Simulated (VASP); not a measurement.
# BN (P6_3/mmc) in VASP: notebook, part 2 of 2

VASP 6.6.1. The steps go on from the part before.

### Step 3. Single point, PBE+D3(BJ)

This run uses another cell than the first one, of 7.44 Å³/atom.

INCAR

```
ALGO = Normal
EDIFF = 1E-6
ENCUT = 600
GGA = PE
GGA_COMPAT = F
ISIF = 2
ISMEAR = 0
IVDW = 12
LASPH = T
LCHARG = F
LREAL = F
LWAVE = F
NBANDS = 16
NELM = 120
PREC = Accurate
SIGMA = 0.02
```

KPOINTS

```
k-points
0
Gamma
  18 18 6
```

POSCAR

```
BN
1.0
    2.4837456012      0.0000000000      0.0000000000
   -1.2418728006      2.1509867872      0.0000000000
    0.0000000000      0.0000000000      5.5697372133
B N
2 2
Direct
    0.3333333333      0.6666666667      0.2500000000
    0.6666666667      0.3333333333      0.7500000000
    0.3333333333      0.6666666667      0.7500000000
    0.6666666667      0.3333333333      0.2500000000
```

Potentials or basis: VASP PAW PBE potentials, release 64 (B, N).

On the command line:

```bash
$ cat potpaw_PBE.64/B/POTCAR potpaw_PBE.64/N/POTCAR > POTCAR
$ mpirun -np 1 vasp_std > vasp.out
```

OUTCAR:

```text
EDIFF = 1E-6
   ENCUT = 600
   GGA = PE
   ISIF = 2
   ISMEAR = 0
   IVDW = 12
   LASPH = T
   LREAL = F
   NELM = 120
   PREC = Accurate
 IVDW          = 12

 ion  position               nearest neighbor table
   1  0.333  0.667  0.250-   4 1.43   4 1.43   4 1.43
   2  0.667  0.333  0.750-   3 1.43   3 1.43   3 1.43
   3  0.333  0.667  0.750-   2 1.43   2 1.43   2 1.43
   4  0.667  0.333  0.250-   1 1.43   1 1.43   1 1.43

  LATTYP: Found a hexagonal cell.
 ALAT       =     2.4837456012
 C/A-ratio  =     2.2424749180

  Lattice vectors:

 A1 = (   2.4837456012,   0.0000000000,   0.0000000000)
 A2 = (  -1.2418728006,   2.1509867872,   0.0000000000)
 A3 = (   0.0000000000,   0.0000000000,   5.5697372133)

Analysis of symmetry for initial positions (statically):
=====================================================================
 Subroutine PRICEL returns:
 Original cell was already a primitive cell.

 Routine SETGRP: Setting up the symmetry group for a
 hexagonal supercell.

 Subroutine GETGRP returns: Found 24 space group operations
 (whereof 12 operations were pure point group operations)
 out of a pool of 24 trial point group operations.

The static configuration has the point symmetry D_3d.
 The point group associated with its full space group is D_6h.

Analysis of symmetry for dynamics (positions and initial velocities):
=====================================================================
 Subroutine PRICEL returns:
 Original cell was already a primitive cell.

 Routine SETGRP: Setting up the symmetry group for a
 hexagonal supercell.

 Subroutine GETGRP returns: Found 24 space group operations
 (whereof 12 operations were pure point group operations)
 out of a pool of 24 trial point group operations.

[... 122 lines left out ...]
   IALGO  =     38    algorithm
   IMIX   =      4    mixing-type and parameters
     AMIX     =   0.40;   BMIX     =  1.00
     AMIX_MAG =   1.60;   BMIX_MAG =  1.00
  volume/ion in A,a.u.               =       7.44        50.20
  Fermi-wavevector in a.u.,A,eV,Ry     =   1.331236  2.515671 24.112090  1.772189
  Thomas-Fermi vector in A             =   2.460262
   LORBIT       =      0    0 simple, 1 ext, 2 COOP (PROOUT), +10 PAW based schemes
   GGA     = PE    functional components
   LHFCALC =     F    Hartree Fock is set to
   AEXX    =    0.0000 exact exchange contribution
   IVDW    =    12    specifies the selected vdW correction
   LEPSILON=     F    determine dielectric tensor
   LRPA    =     F    only Hartree local field effects (RPA)
 non-spin polarized calculation
 Gauss-broadening in eV      SIGMA  =   0.02
  energy-cutoff  :      600.00
  volume of cell :       29.76
 maximum number of plane-waves:      1023
 NGX is ok and might be reduce to    20

 number of electron      16.0000000 magnetization

 Free energy of the ion-electron system (eV)
  ---------------------------------------------------
  ext. energy  EPLUGINS =         0.00000000
  ---------------------------------------------------
  free energy    TOTEN  =       -34.83583217 eV

  energy without entropy =      -34.83583217  energy(sigma->0) =      -34.83583217

 E-fermi :   4.3466     XC(G=0): -11.2803

 val. band max:        4.1500114542   @ k =   0.2778   0.2778   0.0000
 cond. band min:       8.1616218143   @ k =   0.5000   0.0000   0.1667
 fundamental gap:      4.0116103601
 Fermi energy:         4.3465823814

 k-point     1 :       0.0000    0.0000    0.0000
  band No.  band energies     occupation
      1     -14.3428      2.00000
      2     -13.3605      2.00000
      3      -3.3756      2.00000
      4       1.1877      2.00000
      5       2.6015      2.00000
      6       2.6015      2.00000
[... 433 lines left out ...]
      3      -4.7382      2.00000
      4      -4.4623      2.00000
      5      -0.9425      2.00000
      6      -0.6358      2.00000
[... 8 lines left out ...]
     15      19.6072      0.00000
     16      24.5331      0.00000

 [... further k-points ...]

------------------------ aborting loop because EDIFF is reached ----------------------------------------

 Edisp (eV)   -0.70380

 E8    (eV) :    -0.2093

  FORCE on cell =-STRESS in cart. coord.  units (eV):
  Direction    XX          YY          ZZ          XY          YZ          ZX
  --------------------------------------------------------------------------------------
  -------------------------------------------------------------------------------------
  Total       2.31195     2.31195     2.26176     0.00000     0.00000     0.00000
  in kB     124.48272   124.48272   121.78064     0.00000     0.00000     0.00000
  external pressure =      123.58 kB  Pullay stress =        0.00 kB

 VOLUME and BASIS-vectors are now :
 -----------------------------------------------------------------------------
  energy-cutoff  :      600.00
  volume of cell :       29.76
      direct lattice vectors                 reciprocal lattice vectors
     2.483745601  0.000000000  0.000000000     0.402617724  0.232451451  0.000000000
    -1.241872801  2.150986787  0.000000000     0.000000000  0.464902902  0.000000000
     0.000000000  0.000000000  5.569737213     0.000000000  0.000000000  0.179541684

 POSITION                                       TOTAL-FORCE (eV/Angst)
 -----------------------------------------------------------------------------------
     -0.00000      1.43399      1.39243        -0.000000      0.000000      0.000000
      1.24187      0.71700      4.17730         0.000000     -0.000000      0.000000
     -0.00000      1.43399      4.17730        -0.000000     -0.000000      0.000000
      1.24187      0.71700      1.39243        -0.000000      0.000000      0.000000
 -----------------------------------------------------------------------------------
    total drift:                               -0.000000      0.000000     -0.000000

  FREE ENERGIE OF THE ION-ELECTRON SYSTEM (eV)
  ---------------------------------------------------
  free  energy   TOTEN  =       -35.5396370055 eV

  energy  without entropy=      -35.5396370055  energy(sigma->0) =      -35.53963701
```

OSZICAR:

```text
N       E                     dE             d eps       ncg     rms          rms(c)
DAV:   1     0.550443176173E+02    0.55044E+02   -0.89418E+03  4736   0.106E+03
DAV:   2    -0.350103341031E+02   -0.90055E+02   -0.81475E+02  6688   0.257E+02
DAV:   3    -0.382639014461E+02   -0.32536E+01   -0.32411E+01  6056   0.470E+01
DAV:   4    -0.382784873260E+02   -0.14586E-01   -0.14584E-01  5824   0.334E+00
DAV:   5    -0.382785729247E+02   -0.85599E-04   -0.85598E-04  6000   0.248E-01    0.114E+01
DAV:   6    -0.351606906762E+02    0.31179E+01   -0.45533E+00  6080   0.183E+01    0.512E+00
DAV:   7    -0.348982341925E+02    0.26246E+00   -0.62475E-01  6296   0.604E+00    0.318E+00
DAV:   8    -0.348397778168E+02    0.58456E-01   -0.17494E-01  6192   0.300E+00    0.441E-01
DAV:   9    -0.348352387111E+02    0.45391E-02   -0.12041E-02  5856   0.105E+00    0.203E-01
DAV:  10    -0.348357866428E+02   -0.54793E-03   -0.10086E-03  5632   0.258E-01    0.323E-02
DAV:  11    -0.348358259719E+02   -0.39329E-04   -0.73442E-05  6080   0.739E-02    0.216E-02
DAV:  12    -0.348358320977E+02   -0.61258E-05   -0.16211E-05  5376   0.322E-02    0.230E-03
DAV:  13    -0.348358321655E+02   -0.67755E-07   -0.33633E-07  4712   0.477E-03
   1 F= -.35539637E+02 E0= -.35539637E+02  d E =-.388081E-46
```

It took 82 s on 1 thread of Intel Xeon 8481C, shared host; peak memory 0.21 GiB.

Results:

```
Free energy                : -35.5396 eV
Pressure                   : 12.4 GPa
Band gap on the k mesh     : 4.01 eV (least direct gap 4.33 eV)
Dispersion energy per atom : -0.176 eV
```

Caveat: the cell stands under pressure. A k mesh can miss the band edges.

### Step 4. Single point, PBE+D3(BJ)

This run uses another cell than the first one, of 7.09 Å³/atom.

INCAR is that of step 3.

KPOINTS is that of step 3.

POSCAR

```
BN
1.0
    2.4751711945      0.0000000000      0.0000000000
   -1.2375855973      2.1435611332      0.0000000000
    0.0000000000      0.0000000000      5.3415478800
B N
2 2
Direct
    0.3333333333      0.6666666667      0.2500000000
    0.6666666667      0.3333333333      0.7500000000
    0.3333333333      0.6666666667      0.7500000000
    0.6666666667      0.3333333333      0.2500000000
```

Potentials or basis: VASP PAW PBE potentials, release 64 (B, N).

On the command line:

```bash
$ cat potpaw_PBE.64/B/POTCAR potpaw_PBE.64/N/POTCAR > POTCAR
$ mpirun -np 1 vasp_std > vasp.out
```

OUTCAR:

```text
EDIFF = 1E-6
   ENCUT = 600
   GGA = PE
   ISIF = 2
   ISMEAR = 0
   IVDW = 12
   LASPH = T
   LREAL = F
   NELM = 120
   PREC = Accurate
 IVDW          = 12

 ion  position               nearest neighbor table
   1  0.333  0.667  0.250-   4 1.43   4 1.43   4 1.43
   2  0.667  0.333  0.750-   3 1.43   3 1.43   3 1.43
   3  0.333  0.667  0.750-   2 1.43   2 1.43   2 1.43
   4  0.667  0.333  0.250-   1 1.43   1 1.43   1 1.43

  LATTYP: Found a hexagonal cell.
 ALAT       =     2.4751711945
 C/A-ratio  =     2.1580518923

  Lattice vectors:

 A1 = (   2.4751711945,   0.0000000000,   0.0000000000)
 A2 = (  -1.2375855973,   2.1435611332,   0.0000000000)
 A3 = (   0.0000000000,   0.0000000000,   5.3415478800)

Analysis of symmetry for initial positions (statically):
=====================================================================
 Subroutine PRICEL returns:
 Original cell was already a primitive cell.

 Routine SETGRP: Setting up the symmetry group for a
 hexagonal supercell.

[... 173 lines left out ...]
 E-fermi :   4.9185     XC(G=0): -11.5757

 val. band max:        4.7348967496   @ k =   0.2778   0.2222   0.0000
 cond. band min:       8.6969671679   @ k =   0.5000  -0.0000   0.3333
 fundamental gap:      3.9620704183
 Fermi energy:         4.9184664470

 k-point     1 :       0.0000    0.0000    0.0000
  band No.  band energies     occupation
      1     -14.0813      2.00000
      2     -12.8194      2.00000
      3      -3.2579      2.00000
      4       2.0975      2.00000
      5       3.0536      2.00000
      6       3.0536      2.00000
[... 433 lines left out ...]
      3      -4.3447      2.00000
      4      -3.9856      2.00000
      5      -0.5428      2.00000
      6      -0.1290      2.00000
[... 8 lines left out ...]
     15      20.4532      0.00000
     16      25.3129      0.00000

 [... further k-points ...]

------------------------ aborting loop because EDIFF is reached ----------------------------------------

 Edisp (eV)   -0.74088

 E8    (eV) :    -0.2207

  FORCE on cell =-STRESS in cart. coord.  units (eV):
  Direction    XX          YY          ZZ          XY          YZ          ZX
  --------------------------------------------------------------------------------------
  -------------------------------------------------------------------------------------
  Total       3.31199     3.31199     3.26291    -0.00000     0.00000     0.00000
  in kB     187.23705   187.23705   184.46224    -0.00000     0.00000     0.00000
  external pressure =      186.31 kB  Pullay stress =        0.00 kB

 VOLUME and BASIS-vectors are now :
 -----------------------------------------------------------------------------
  energy-cutoff  :      600.00
  volume of cell :       28.34
      direct lattice vectors                 reciprocal lattice vectors
     2.475171195  0.000000000  0.000000000     0.404012459  0.233256702  0.000000000
    -1.237585597  2.143561133  0.000000000     0.000000000  0.466513404  0.000000000
     0.000000000  0.000000000  5.341547880     0.000000000  0.000000000  0.187211651

 POSITION                                       TOTAL-FORCE (eV/Angst)
 -----------------------------------------------------------------------------------
     -0.00000      1.42904      1.33539        -0.000000      0.000000      0.000000
      1.23759      0.71452      4.00616         0.000000     -0.000000      0.000000
     -0.00000      1.42904      4.00616        -0.000000     -0.000000      0.000000
      1.23759      0.71452      1.33539         0.000000     -0.000000      0.000000
 -----------------------------------------------------------------------------------
    total drift:                               -0.000000      0.000000      0.000000

  FREE ENERGIE OF THE ION-ELECTRON SYSTEM (eV)
  ---------------------------------------------------
  free  energy   TOTEN  =       -35.4021694782 eV

  energy  without entropy=      -35.4021694782  energy(sigma->0) =      -35.40216948
```

OSZICAR:

```text
N       E                     dE             d eps       ncg     rms          rms(c)
DAV:   1     0.529198175880E+02    0.52920E+02   -0.89907E+03  4744   0.107E+03
DAV:   2    -0.350365185801E+02   -0.87956E+02   -0.80237E+02  6768   0.257E+02
DAV:   3    -0.380836908877E+02   -0.30472E+01   -0.30359E+01  5920   0.461E+01
DAV:   4    -0.380959594333E+02   -0.12269E-01   -0.12267E-01  5888   0.313E+00
DAV:   5    -0.380960229910E+02   -0.63558E-04   -0.63557E-04  5896   0.214E-01    0.115E+01
DAV:   6    -0.349848457487E+02    0.31112E+01   -0.44023E+00  6096   0.183E+01    0.518E+00
DAV:   7    -0.347204119342E+02    0.26443E+00   -0.63928E-01  6256   0.616E+00    0.319E+00
DAV:   8    -0.346649157419E+02    0.55496E-01   -0.16041E-01  6168   0.293E+00    0.426E-01
DAV:   9    -0.346607587804E+02    0.41570E-02   -0.11070E-02  5728   0.102E+00    0.204E-01
DAV:  10    -0.346612516678E+02   -0.49289E-03   -0.92143E-04  5632   0.251E-01    0.313E-02
DAV:  11    -0.346612825872E+02   -0.30919E-04   -0.68566E-05  6152   0.722E-02    0.210E-02
DAV:  12    -0.346612875500E+02   -0.49628E-05   -0.14044E-05  5328   0.309E-02    0.228E-03
DAV:  13    -0.346612876128E+02   -0.62741E-07   -0.29443E-07  4424   0.449E-03
   1 F= -.35402169E+02 E0= -.35402169E+02  d E =-.180294E-40
```

stdout:

```text
POSCAR found type information on POSCAR B N
 POSCAR found :  2 types and       4 ions
 scaLAPACK will be used
 LDA part: xc-table for (Slater+PW92), standard interpolation
 POSCAR, INCAR and KPOINTS ok, starting setup
 FFT: planning ... GRIDC
 FFT: planning ... GRID_SOFT
 FFT: planning ... GRID
 WAVECAR not read
 entering main loop
```

Wall time 46 s (1 thread of Intel Xeon 8481C, shared host); peak memory 0.21 GiB.

Results:

- Free energy: -35.4022 eV
- Pressure: 18.6 GPa
- Band gap on the k mesh: 3.96 eV (least direct gap 4.35 eV)
- Dispersion energy per atom: -0.185 eV

Stress tensor (GPa, compression positive):
```
18.72  0.00  0.00
 0.00 18.72  0.00
 0.00  0.00 18.45
```

Caveat: the cell stands under pressure. A k mesh can miss the band edges.

### Step 5. Summary

```csv
cell,gap on the mesh (eV),pressure (GPa)
"a = 2.492, b = 2.492, c = 5.821 Å, angles 90.0, 90.0, 120.0°, 4 atoms",4.03,7.4
"a = 2.484, b = 2.484, c = 5.570 Å, angles 90.0, 90.0, 120.0°, 4 atoms",4.01,12.4
"a = 2.475, b = 2.475, c = 5.342 Å, angles 90.0, 90.0, 120.0°, 4 atoms",3.96,18.6
```

Alike in all rows: task single point; level PBE+D3(BJ); potentials or basis VASP PAW PBE potentials, release 64 (B, N); no spin polarisation; k mesh 18 × 18 × 6; cutoff (eV) 600; smearing gaussian 0.02 eV.

Caveats: the cell stands under pressure.

Total energies depend on the potentials used, so only differences within one code and one set of settings carry meaning.
